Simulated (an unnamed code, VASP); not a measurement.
Zn2SnN2 in VASP and in the unnamed code

```xyz
5
Lattice="4.2061 0.0000 0.0000 -2.1030 3.6426 0.0000 0.0000 0.0000 5.2749" Properties=species:S:1:pos:R:3 pbc="T T T"
Zn    0.0000    2.4284    4.3022
Zn    2.1030    1.2142    0.9726
Sn    0.0000    0.0000    0.0000
N     0.0000    0.0000    3.3538
N     0.0000    0.0000    1.9211
```

Alike in both runs: task single point; functional PBE; k mesh 6 × 6 × 4; occupations gaussian, width 0.1 eV; no spin polarisation.

```csv
,VASP,unnamed code
version,VASP 6.6.1,unnamed code
potentials or method,"VASP PAW PBE potentials, release 64 (Zn, Sn_d, N), cutoff 520 eV","scalar-relativistic, plane waves, PAW"
valence electrons in the cell,48,48
```

VASP gave:

* gap on the k mesh at the Fermi level (eV): none
* pressure (GPa): 18.1
* traceless stress, the component that is largest in VASP (GPa): 16.19
* rms of the force components (eV/Å): 3.459

What did the unnamed code give for the same quantities?

gap on the k mesh at the Fermi level (eV): none; pressure (GPa): 18.1; traceless stress, the component that is largest in VASP (GPa): 16.29; rms of the force components (eV/Å): 3.489.

Atom by atom the forces differ by 0.030 eV/Å (rms over components). A gap of «none» marks a metal or a gap that the smearing closes. The functional is the same, so the differences come from potentials, cutoffs and numerics.

Time and hardware:

- unnamed code: 6.2 s of wall time on 1 thread of an Intel Xeon at 2.5 GHz (Skylake/Cascade Lake), started by `dft run input.yaml --threads 1 --pin off --max-ram 2560MiB --backend cpu --events-out ev --progress --plain --runs-dir out`.

Each run was timed once on a shared host, so it is rough. A run may also have computed things that aren't shown. The unnamed code was a development build.
